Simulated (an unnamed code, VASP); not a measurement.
# Two plane-wave programs on CsGeF3

The input POSCAR:

```
CsGeF3
1.0
    4.4965198488      0.0000000000      0.0000000000
    0.0000000000      4.4965198488      0.0000000000
    0.0000000000      0.0000000000      4.4965198488
Cs Ge F
1 1 3
Direct
    0.0000000000      0.0000000000      0.0000000000
    0.5000000000      0.5000000000      0.5000000000
    0.5000000000      0.5000000000      0.0000000000
    0.5000000000      0.0000000000      0.5000000000
    0.0000000000      0.5000000000      0.5000000000
```

File INCAR.step1:

```
SYSTEM = CsGeF3
PREC = Accurate ; ENCUT = 520
EDIFF = 1E-5 ; ISMEAR = 0
SIGMA = 0.01 ; LREAL = .False.
LASPH = .True. ; NELM = 120
ALGO = Normal ; ISIF = 2
LWAVE = .True. ; LCHARG = .False.
GGA = PE ; NBANDS = 30
GGA_COMPAT = .False. ; KPAR = 4
```

INCAR.step2

```
SYSTEM = CsGeF3
PREC = Accurate ; ENCUT = 520
EDIFF = 1E-6 ; ISMEAR = 0
SIGMA = 0.01 ; LREAL = .False.
LASPH = .True. ; NELM = 120
ALGO = Normal ; ISIF = 2
LWAVE = .False. ; LCHARG = .False.
GGA = PE ; LHFCALC = .True.
AEXX = 0.4 ; HFSCREEN = 0.1
PRECFOCK = Normal ; ISTART = 1
NBANDS = 30 ; GGA_COMPAT = .False.
KPAR = 4
```

Contents of KPOINTS:

```
Automatic mesh
0
Gamma
  4 4 4
  0 0 0
```

Input for the unnamed code:

```yaml
crystal:
  lattice:
    - [4.4965198488, 0.0, 0.0]
    - [0.0, 4.4965198488, 0.0]
    - [0.0, 0.0, 4.4965198488]
  atoms:
    - { symbol: Cs, position: [0.0, 0.0, 0.0] }
    - { symbol: Ge, position: [0.5, 0.5, 0.5] }
    - { symbol: F, position: [0.5, 0.5, 0.0] }
    - { symbol: F, position: [0.5, 0.0, 0.5] }
    - { symbol: F, position: [0.0, 0.5, 0.5] }
kpoints:
  mp_grid: { grid: [4, 4, 4] }
hamiltonian:
  xc: { exchange: pbe, correlation: pbe, exx: { coeff: 0.4, omega: 0.1 } }
scf:
  occupations: { method: fixed }
  n_extra_bands: 5
output:
  forces: true
  stress: true
  eigenvalues: true
```

Alike in both runs: task single point; functional PBE-based screened hybrid with a share of 0.4 of exact exchange and HFSCREEN = 0.1; k mesh 4 × 4 × 4; no spin polarisation.

```csv
,VASP,unnamed code
version,VASP 6.6.1,unnamed code
potentials or method,"VASP PAW PBE potentials, release 64 (Cs_sv, Ge_d, F)",plane waves
plane-wave cutoff (eV),520,420
occupations,"gaussian, width 0.01 eV",fixed
valence electrons in the cell,44,44
```

```tsv
	VASP	unnamed code	unnamed code less VASP
gap on the k mesh at the Fermi level (eV)	3.91	3.92	+0.014
pressure (GPa)	0.4	0.4	+0.06
```

VASP's potentials were made for PBE, not for PBE-based screened hybrid. The unnamed code's warnings: stress exchange threshold loose, stress scf threshold loose.

Spin-orbit coupling is off throughout.

Run times:

- unnamed code: 32 s of wall time on 4 threads of an Arm Neoverse N1, started by `dft run input.yaml --threads 4 --pin off --max-ram 4608MiB --backend cpu --events-out ev --progress --plain --runs-dir out`.

Each time is that of a single run on a host shared with other jobs, which can slow it. A run may also have computed things that aren't shown. The unnamed code was a development build. These times show the scale of the cost.
